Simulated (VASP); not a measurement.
# MgS in VASP: further runs

MgS is run at these levels: HSE06; tasks: single point.

Program: VASP 6.6.1. These are calculated values, not measurements. Logs are shortened: lines on timing, memory, paths and dates and some standing lists are left out, and cuts for length are marked.

### 1 The cell of the first run

Symmetry: F-43m, No. 216, cubic system. The conventional cell has a = 5.532 Å, b = 5.532 Å, c = 5.532 Å, α = 90.00°, β = 90.00°, γ = 90.00°. Within 3.2 Å of Mg (site symmetry -43m) lie 4 S at 2.40 Å. S (site symmetry -43m) has 4 Mg at 2.40 Å within 3.2 Å.

### 2 Single point, HSE06 (strain -2.3%)

POSCAR reads:

```
MgS
1.0
    0.0000000000      2.7660497593      2.7660497593
    2.7660497593      0.0000000000      2.7660497593
    2.7660497593      2.7660497593      0.0000000000
Mg S
1 1
Direct
    0.0000000000      0.0000000000      0.0000000000
    0.2500000000      0.2500000000      0.2500000000
```

INCAR.step1 reads:

```
SYSTEM = MgS
PREC = Accurate
ENCUT = 520
EDIFF = 1E-5
ISMEAR = 0
SIGMA = 0.01
LREAL = .FALSE.
LASPH = .TRUE.
NELM = 80
ALGO = Normal
ISIF = 2
LWAVE = .TRUE.
LCHARG = .FALSE.
NBANDS = 11
GGA = PE
```

INCAR.step2 reads:

```
SYSTEM = MgS
PREC = Accurate
ENCUT = 520
EDIFF = 1E-6
ISMEAR = 0
SIGMA = 0.01
LREAL = .FALSE.
LASPH = .TRUE.
NELM = 80
ALGO = Normal
ISIF = 2
LWAVE = .FALSE.
LCHARG = .FALSE.
GGA = PE
LHFCALC = .TRUE.
HFSCREEN = 0.2079
PRECFOCK = Normal
NBANDS = 11
ISTART = 1
```

KPOINTS reads:

```
regular mesh
0
G
  6 6 6
  0 0 0
```

Potentials or basis: VASP PAW PBE potentials, release 64 (Mg, S).

On the command line:

```console
$ cat potpaw_PBE.64/Mg/POTCAR potpaw_PBE.64/S/POTCAR > POTCAR
$ cp INCAR.step1 INCAR
$ mpirun -np 1 vasp_std > vasp.out
$ cp INCAR.step2 INCAR
$ mpirun -np 1 vasp_std > vasp.out
```

OUTCAR:

```text
SYSTEM = MgS
   PREC = Accurate
   ENCUT = 520
   EDIFF = 1E-6
   ISMEAR = 0
   LREAL = .FALSE.
   LASPH = .TRUE.
   NELM = 80
   ISIF = 2
   GGA = PE
   LHFCALC = .TRUE.
   HFSCREEN = 0.2079
   PRECFOCK = Normal
   ISTART = 1

 ion  position               nearest neighbor table
   1  0.000  0.000  0.000-   2 2.40   2 2.40   2 2.40   2 2.40
   2  0.250  0.250  0.250-   1 2.40   1 2.40   1 2.40   1 2.40

  LATTYP: Found a face centered cubic cell.
 ALAT       =     5.5320995186

  Lattice vectors:

 A1 = (   0.0000000000,   2.7660497593,   2.7660497593)
 A2 = (   2.7660497593,   0.0000000000,   2.7660497593)
 A3 = (   2.7660497593,   2.7660497593,   0.0000000000)

Analysis of symmetry for initial positions (statically):
=====================================================================
 Subroutine PRICEL returns:
 Original cell was already a primitive cell.

 Routine SETGRP: Setting up the symmetry group for a
 face centered cubic supercell.

 Subroutine GETGRP returns: Found 24 space group operations
 (whereof 24 operations were pure point group operations)
 out of a pool of 48 trial point group operations.

The static configuration has the point symmetry T_d .

Analysis of symmetry for dynamics (positions and initial velocities):
=====================================================================
 Subroutine PRICEL returns:
 Original cell was already a primitive cell.

 Routine SETGRP: Setting up the symmetry group for a
 face centered cubic supercell.

 Subroutine GETGRP returns: Found 24 space group operations
 (whereof 24 operations were pure point group operations)
 out of a pool of 48 trial point group operations.

The dynamic configuration has the point symmetry T_d .

 Subroutine INISYM returns: Found 24 space group operations
 (whereof 24 operations are pure point group operations),
 and found     1 'primitive' translations

----------------------------------------------------------------------------------------

                                     Primitive cell

  volume of cell :      42.3263

  direct lattice vectors                    reciprocal lattice vectors
     0.000000000  2.766049759  2.766049759    -0.180763198  0.180763198  0.180763198
     2.766049759  0.000000000  2.766049759     0.180763198 -0.180763198  0.180763198
     2.766049759  2.766049759  0.000000000     0.180763198  0.180763198 -0.180763198

  length of vectors
     3.911785084  3.911785084  3.911785084     0.313091043  0.313091043  0.313091043

  position of ions in fractional coordinates (direct lattice)
     0.000000000  0.000000000  0.000000000
     0.250000000  0.250000000  0.250000000

  ion indices of the primitive-cell ions
   primitive index   ion index
                 1           1
                 2           2

----------------------------------------------------------------------------------------

 KPOINTS: regular mesh

Automatic generation of k-mesh.
 Grid dimensions read from file:
 generate k-points for:    6    6    6

 Generating k-lattice:

  Cartesian coordinates                     Fractional coordinates (reciprocal lattice)
    -0.030127200  0.030127200  0.030127200     0.166666667  0.000000000  0.000000000
     0.030127200 -0.030127200  0.030127200     0.000000000  0.166666667  0.000000000
     0.030127200  0.030127200 -0.030127200     0.000000000  0.000000000  0.166666667

  Length of vectors
     0.052181840  0.052181840  0.052181840

  Shift w.r.t. Gamma in fractional coordinates (k-lattice)
     0.000000000  0.000000000  0.000000000

 Subroutine IBZKPT returns following result:
 ===========================================

 Found     16 irreducible k-points:

 Following reciprocal coordinates:
            Coordinates               Weight
  0.000000  0.000000  0.000000      1.000000
  0.166667  0.000000  0.000000      8.000000
  0.333333  0.000000  0.000000      8.000000
  0.500000  0.000000  0.000000      4.000000
  0.166667  0.166667  0.000000      6.000000
  0.333333  0.166667  0.000000     24.000000
[... 8 lines left out ...]
 -0.333333  0.333333  0.166667     24.000000
 -0.333333  0.500000  0.166667     12.000000
   k-points           NKPTS =     16   k-points in BZ     NKDIM =    216   number of bands    NBANDS=     11
   number of dos      NEDOS =    301   number of ions     NIONS =      2
   total plane-waves  NPLWV =  27000
   dimension x,y,z NGX =    30 NGY =   30 NGZ =   30
   dimension x,y,z NGXF=    60 NGYF=   60 NGZF=   60
   ions per type =               1   1
   NGX,Y,Z   is equivalent  to a cutoff of  12.75, 12.75, 12.75 a.u.
   NGXF,Y,Z  is equivalent  to a cutoff of  25.50, 25.50, 25.50 a.u.
 SYSTEM =  MgS
   PREC   = accura    normal or accurate (medium, high low for compatibility)
   ISTART =      1    job   : 0-new  1-cont  2-samecut
   ICHARG =      0    charge: 1-file 2-atom 10-const
   ISPIN  =      1    spin polarized calculation?
   LNONCOLLINEAR =      F non collinear calculations
   LSORBIT =      F    spin-orbit coupling
   LASPH  =      T    aspherical Exc in radial PAW
   ENCUT  =  520.0 eV  38.22 Ry    6.18 a.u.   7.27  7.27  7.27*2*pi/ulx,y,z
   NELM   =     80;   NELMIN=  2; NELMDL=  0     # of ELM steps
   EDIFF  = 0.1E-05   stopping-criterion for ELM
   LREAL  =      F    real-space projection
   EDIFFG = 0.1E-04   stopping-criterion for IOM
   NSW    =      0    number of steps for IOM
   IBRION =     -1    ionic relax: 0-MD 1-quasi-New 2-CG
   NFREE  =      0    steps in history (QN), initial steepest desc. (CG)
   ISIF   =      2    stress and relaxation
   ISYM   =      3    0-nonsym 1-usesym 2-fastsym
   POTIM  = 0.5000    time-step for ionic-motion
   TEBEG  =    0.0;   TEEND  =   0.0 temperature during run
   PSTRESS=    0.0 pullay stress
   NELECT =       8.0000    total number of electrons
   NUPDOWN=      -1.0000    fix difference up-down
   EMIN   =  10.00;   EMAX   =-10.00  energy-range for DOS
   EFERMI =   0.00;   METHOD = LEGACY
   ISMEAR =     0;   SIGMA  =   0.01  broadening in eV -4-tet -1-fermi 0-gaus
   EFERMI_NEDOS =   21; number of points for ismear=-14 and -15
   IALGO  =     38    algorithm
   IMIX   =      1    mixing-type and parameters
     AMIX     =   0.40;   BMIX     =  1.00
     AMIX_MAG =   1.60;   BMIX_MAG =  1.00
  volume/ion in A,a.u.               =      21.16       142.82
  Fermi-wavevector in a.u.,A,eV,Ry     =   0.939510  1.775417 12.009583  0.882679
  Thomas-Fermi vector in A             =   2.066829
   LORBIT       =      0    0 simple, 1 ext, 2 COOP (PROOUT), +10 PAW based schemes
   GGA     = PE    functional components
   LHFCALC =     T    Hartree Fock is set to
   PRECFOCK=normal    Normal, Fast or Accurate (Low or Medium for compatibility)
   ENCUT4O =  -1.0   cutoff for four orbital integrals eV
   NKREDX  =     1    reduce k-point grid by
   NKREDY  =     1    reduce k-point grid by
   NKREDZ  =     1    reduce k-point grid by
   AEXX    =    0.2500 exact exchange contribution
   HFSCREEN=    0.2079 screening length (either q_TF or 0.3 A-1)
   HFSCREENC=   0.2079 screening length for correlation (either q_TF or 0.3 A-1)
   ENCUTFOCK=  -1.0 apply spherical cutoff to Coloumb kernel
   IVDW    =     0    specifies the selected vdW correction
   LEPSILON=     F    determine dielectric tensor
   LRPA    =     F    only Hartree local field effects (RPA)
 non-spin polarized calculation
 Gauss-broadening in eV      SIGMA  =   0.01
  energy-cutoff  :      520.00
  volume of cell :       42.33
 maximum number of plane-waves:      1158
 NGX is ok and might be reduce to    30

 number of electron       7.9999999 magnetization

 Free energy of the ion-electron system (eV)
  ---------------------------------------------------
  ext. energy  EPLUGINS =         0.00000000
  ---------------------------------------------------
  free energy    TOTEN  =        -9.80498387 eV

  energy without entropy =       -9.80498387  energy(sigma->0) =       -9.80498387

 E-fermi :   0.8446     XC(G=0):  -7.2335

 val. band max:        0.7721754843   @ k =   0.0000   0.0000   0.0000
 cond. band min:       5.5711972681   @ k =   0.5000   0.5000   0.0000
 fundamental gap:      4.7990217838
 Fermi energy:         0.8445678734

 k-point     1 :       0.0000    0.0000    0.0000
  band No.  band energies     occupation
      1     -11.9107      2.00000
      2       0.7722      2.00000
      3       0.7722      2.00000
      4       0.7722      2.00000
      5       5.6650      0.00000
      6      10.1545      0.00000
      7      10.1545      0.00000
      8      10.1545      0.00000
      9      13.1391      0.00000
     10      13.1391      0.00000
     11      16.4203      0.00000

 k-point     2 :       0.1667    0.0000    0.0000
  band No.  band energies     occupation
      1     -11.7207      2.00000
      2      -0.4175      2.00000
      3       0.6677      2.00000
      4       0.6677      2.00000
      5       6.7062      0.00000
      6       9.9388      0.00000
      7      10.4346      0.00000
      8      10.4346      0.00000
      9      12.4843      0.00000
     10      12.4843      0.00000
     11      15.1935      0.00000

 k-point     3 :       0.3333    0.0000    0.0000
  band No.  band energies     occupation
      1     -11.2903      2.00000
      2      -2.1435      2.00000
      3       0.4771      2.00000
      4       0.4771      2.00000
      5       7.3339      0.00000
      6      10.0519      0.00000
      7      10.0519      0.00000
      8      10.5697      0.00000
      9      13.6141      0.00000
     10      13.6141      0.00000
     11      14.6140      0.00000
[... 155 lines left out ...]
 k-point    15 :      -0.3333    0.3333    0.1667
  band No.  band energies     occupation
      1     -10.8243      2.00000
      2      -2.1804      2.00000
      3      -1.1764      2.00000
      4      -0.2765      2.00000
      5       7.6651      0.00000
      6       9.2866      0.00000
      7      10.8214      0.00000
      8      11.6489      0.00000
      9      13.8478      0.00000
     10      15.7802      0.00000
     11      17.1268      0.00000

 k-point    16 :      -0.3333    0.5000    0.1667
  band No.  band energies     occupation
      1     -10.7493      2.00000
      2      -2.1310      2.00000
      3      -1.0635      2.00000
      4      -0.7038      2.00000
      5       6.7938      0.00000
      6       8.9884      0.00000
      7      11.8057      0.00000
      8      11.9528      0.00000
      9      15.4351      0.00000
     10      16.6365      0.00000
     11      16.6534      0.00000

------------------------ aborting loop because EDIFF is reached ----------------------------------------

  FORCE on cell =-STRESS in cart. coord.  units (eV):
  Direction    XX          YY          ZZ          XY          YZ          ZX
  --------------------------------------------------------------------------------------
  -------------------------------------------------------------------------------------
  Total        1.2247406      1.2247406      1.2247406     -0.0000000      0.0000000      0.0000000
  in kB       46.3601385     46.3601385     46.3601385     -0.0000000      0.0000000      0.0000000
  external PRESSURE =      46.3601385 kB  Pullay stress =       0.0000000 kB

 VOLUME and BASIS-vectors are now :
 -----------------------------------------------------------------------------
  energy-cutoff  :      520.00
  volume of cell :       42.33
      direct lattice vectors                 reciprocal lattice vectors
     0.000000000  2.766049759  2.766049759    -0.180763198  0.180763198  0.180763198
     2.766049759  0.000000000  2.766049759     0.180763198 -0.180763198  0.180763198
     2.766049759  2.766049759  0.000000000     0.180763198  0.180763198 -0.180763198

 POSITION                                       TOTAL-FORCE (eV/Angst)
 -----------------------------------------------------------------------------------
      0.00000      0.00000      0.00000         0.000000      0.000000      0.000000
      1.38302      1.38302      1.38302        -0.000000     -0.000000     -0.000000
 -----------------------------------------------------------------------------------
    total drift:                                0.000001      0.000000      0.000001

  FREE ENERGIE OF THE ION-ELECTRON SYSTEM (eV)
  ---------------------------------------------------
  free  energy   TOTEN  =        -9.8049838685 eV

  energy  without entropy=       -9.8049838685  energy(sigma->0) =       -9.80498387
```

Run time: 20 min. Hardware: 1 thread of Intel Xeon 8259CL, shared host; peak memory 0.29 GiB.

What came out:

```
Free energy            : -9.8050 eV
Pressure               : 4.6 GPa
Band gap on the k mesh : 4.80 eV (least direct gap 4.89 eV)
```

Levels at points of the mesh, in eV from the valence-band top:
```csv
k point,band 2,band 3,band 4,band 5,band 6,band 7
"(0.00, 0.00, 0.00)",0.00,0.00,0.00,4.89,9.38,9.38
"(0.50, 0.00, 0.00)",-3.66,-0.38,-0.38,6.49,8.94,8.94
"(0.50, 0.50, 0.00)",-3.27,-1.22,-1.22,4.80,6.85,13.38
```

Caveat: the cell differs from its parent crystal (strain -2.3%); the cell stands under pressure; the structure was generated, so it needn't be the stable form of MgS; the PAW data sets were made with another functional, which shifts forces and pressure a little. A k mesh can miss the band edges.

### 3 Single point, HSE06 (uniaxial x strain -1.3%)

POSCAR reads:

```
MgS
1.0
    0.0000000000      2.8308768389      2.8308768389
    2.7932261770      0.0000000000      2.8308768389
    2.7932261770      2.8308768389      0.0000000000
Mg S
1 1
Direct
    0.0000000000      0.0000000000      0.0000000000
    0.2500000000      0.2500000000      0.2500000000
```

INCAR.step1 reads:

```
SYSTEM = MgS
ALGO = Normal
EDIFF = 1E-5
ENCUT = 520
GGA = PE
ISIF = 2
ISMEAR = 0
LASPH = .TRUE.
LCHARG = .FALSE.
LREAL = .FALSE.
LWAVE = .TRUE.
NBANDS = 11
NELM = 80
PREC = Accurate
SIGMA = 0.01
```

INCAR.step2 reads:

```
SYSTEM = MgS
ALGO = Normal
EDIFF = 1E-7
ENCUT = 520
GGA = PE
HFSCREEN = 0.2079
ISIF = 2
ISMEAR = 0
ISTART = 1
LASPH = .TRUE.
LCHARG = .FALSE.
LHFCALC = .TRUE.
LREAL = .FALSE.
LWAVE = .FALSE.
NBANDS = 11
NELM = 80
PREC = Accurate
PRECFOCK = Normal
SIGMA = 0.01
```

KPOINTS reads:

```
k-points
0
G
  6 6 6
  0 0 0
```

Potentials or basis: VASP PAW PBE potentials, release 64 (Mg, S).

On the command line:

```console
$ cat potpaw_PBE.64/Mg/POTCAR potpaw_PBE.64/S/POTCAR > POTCAR
$ cp INCAR.step1 INCAR
$ mpirun -np 1 vasp_std > vasp.out
$ cp INCAR.step2 INCAR
$ mpirun -np 1 vasp_std > vasp.out
```

OUTCAR:

```text
SYSTEM = MgS
   EDIFF = 1E-7
   ENCUT = 520
   GGA = PE
   HFSCREEN = 0.2079
   ISIF = 2
   ISMEAR = 0
   ISTART = 1
   LASPH = .TRUE.
   LHFCALC = .TRUE.
   LREAL = .FALSE.
   NELM = 80
   PREC = Accurate
   PRECFOCK = Normal

 ion  position               nearest neighbor table
   1  0.000  0.000  0.000-   2 2.44   2 2.44   2 2.44   2 2.44
   2  0.250  0.250  0.250-   1 2.44   1 2.44   1 2.44   1 2.44

  LATTYP: Found a body centered tetragonal cell.
 ALAT       =     4.0034644190
 C/A-ratio  =     1.3954045220
[... 536 lines left out ...]

  FORCE on cell =-STRESS in cart. coord.  units (eV):
  Direction    XX          YY          ZZ          XY          YZ          ZX
  --------------------------------------------------------------------------------------
  -------------------------------------------------------------------------------------
  Total        0.2438753      0.1638320      0.1638320      0.0000000      0.0000000     -0.0000000
  in kB        8.7277121      5.8631539      5.8631539      0.0000000      0.0000000     -0.0000000
  external PRESSURE =       6.8180066 kB  Pullay stress =       0.0000000 kB

 VOLUME and BASIS-vectors are now :
 -----------------------------------------------------------------------------
  energy-cutoff  :      520.00
  volume of cell :       44.77
      direct lattice vectors                 reciprocal lattice vectors
     0.000000000  2.830876839  2.830876839    -0.179004480  0.176623721  0.176623721
     2.793226177  0.000000000  2.830876839     0.179004480 -0.176623721  0.176623721
     2.793226177  2.830876839  0.000000000     0.179004480  0.176623721 -0.176623721

 POSITION                                       TOTAL-FORCE (eV/Angst)
 -----------------------------------------------------------------------------------
      0.00000      0.00000      0.00000         0.000000     -0.000000     -0.000000
      1.39661      1.41544      1.41544         0.000000      0.000000      0.000000
 -----------------------------------------------------------------------------------
    total drift:                                0.000001     -0.000000      0.000000

  FREE ENERGIE OF THE ION-ELECTRON SYSTEM (eV)
  ---------------------------------------------------
  free  energy   TOTEN  =        -9.8442499700 eV

  energy  without entropy=       -9.8442499700  energy(sigma->0) =       -9.84424997
```

OUTCAR.step1:

```text
SYSTEM = MgS
   EDIFF = 1E-5
   ENCUT = 520
   GGA = PE
   ISIF = 2
   ISMEAR = 0
[... 560 lines left out ...]
      0.00000      0.00000      0.00000        -0.000000     -0.000000     -0.000000
      1.39661      1.41544      1.41544         0.000000      0.000000      0.000000
 -----------------------------------------------------------------------------------
    total drift:                               -0.000000      0.000000      0.000000

  FREE ENERGIE OF THE ION-ELECTRON SYSTEM (eV)
  ---------------------------------------------------
  free  energy   TOTEN  =        -8.4646867237 eV

  energy  without entropy=       -8.4646867237  energy(sigma->0) =       -8.46468672
```

OSZICAR.step1:

```text
N       E                     dE             d eps       ncg     rms          rms(c)
DAV:   1     0.242597102184E+02    0.24260E+02   -0.33791E+03   668   0.570E+02
DAV:   2    -0.718972894577E+01   -0.31449E+02   -0.30322E+02   805   0.100E+02
DAV:   3    -0.896494034398E+01   -0.17752E+01   -0.17726E+01   806   0.260E+01
DAV:   4    -0.898004563312E+01   -0.15105E-01   -0.15104E-01   805   0.286E+00
DAV:   5    -0.898022166260E+01   -0.17603E-03   -0.17603E-03   849   0.295E-01    0.407E+00
DAV:   6    -0.849291755187E+01    0.48730E+00   -0.12116E+00   729   0.411E+00    0.314E+00
DAV:   7    -0.845775864941E+01    0.35159E-01   -0.27246E-01   774   0.213E+00    0.245E+00
DAV:   8    -0.846531873162E+01   -0.75601E-02   -0.22907E-02   729   0.914E-01    0.136E+00
DAV:   9    -0.846447661246E+01    0.84212E-03   -0.23323E-03   759   0.240E-01    0.432E-01
DAV:  10    -0.846468300672E+01   -0.20639E-03   -0.64422E-04   756   0.119E-01    0.908E-02
DAV:  11    -0.846468672372E+01   -0.37170E-05   -0.54673E-05   776   0.300E-02
   1 F= -.84646867E+01 E0= -.84646867E+01  d E =-.790048E-36
```

It took 41 min on 1 thread of Intel Xeon 8259CL, shared host; peak memory 0.3 GiB.

Results:

```
Free energy            : -9.8442 eV
Pressure               : 0.7 GPa
Band gap on the k mesh : 4.56 eV
```

Caveat: the cell differs from its parent crystal (uniaxial x strain -1.3%); the structure was generated, so it needn't be the stable form of MgS; the PAW data sets were made with another functional, which shifts forces and pressure a little. A k mesh can miss the band edges.
